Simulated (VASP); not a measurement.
YbCuOs3: single point with r2SCAN

Crystal: YbCuOs3.

```xyz
5
Lattice="0.0000 3.9730 0.0000 3.9730 0.0000 0.0000 1.9865 1.9865 -4.8799" Properties=species:S:1:pos:R:3 pbc="T T T"
Yb    1.9865    1.9865   -3.5477
Cu    3.9730    3.9730   -4.6642
Os    1.9865    3.9730   -1.1146
Os    3.9730    1.9865   -1.1146
Os    3.9730    3.9730   -2.4361
```

- Program: VASP 6.6.1
- Task: single point
- Functional: r2SCAN
- Potentials or basis: VASP PAW PBE potentials, release 64 (Yb, Cu, Os)
- Cutoff: 520 eV
- k mesh: 6 × 6 × 6
- Occupations: fermi-dirac, width 0.0408 eV
- Spin: no spin polarisation
- Dipole correction: no
- Further INCAR settings: ALGO = Normal; EDIFF = 1e-06; NBANDS = 38

The pressure is 32.0 GPa and the largest force is 0.871 eV/Å.

Forces on the atoms (eV/Å):
```
Yb   0.000  0.000 -0.409
Cu   0.000  0.000  0.871
Os   0.000  0.000 -0.607
Os   0.000  0.000 -0.607
Os   0.000  0.000  0.752
```

Stress tensor (GPa, compression positive):
```
29.82  0.00  0.00
 0.00 29.82  0.00
 0.00  0.00 36.45
```

Levels at points of the mesh, in eV from the Fermi level:
```
           k point  band 27  band 28  band 29  band 30  band 31  band 32
(0.00, 0.00, 0.00)    -0.41    -0.39    -0.39     0.12     0.41     1.01
(0.50, 0.00, 0.00)    -0.54    -0.51    -0.46    -0.18     0.03     0.66
(0.50, 0.50, 0.00)    -0.52    -0.40    -0.12     0.32     0.34     0.93
(0.00, 0.00, 0.50)    -0.44    -0.20     0.05     0.05     0.75     1.62
```

Run time: 8.5 min on 1 thread of Intel(R) Xeon(R) 6975P-C (Granite Rapids), with other jobs on the host, peak memory 0.26 GiB.

Caveat: the PAW data sets were made with another functional, which shifts forces and pressure a little; spin-orbit coupling is left out, which moves the levels of the heavy elements; without U or exact exchange the f levels are misplaced, which can close gaps and shift moments and volumes. Spin polarisation is off, so any magnetic state and its effect on volume and gap are missing.
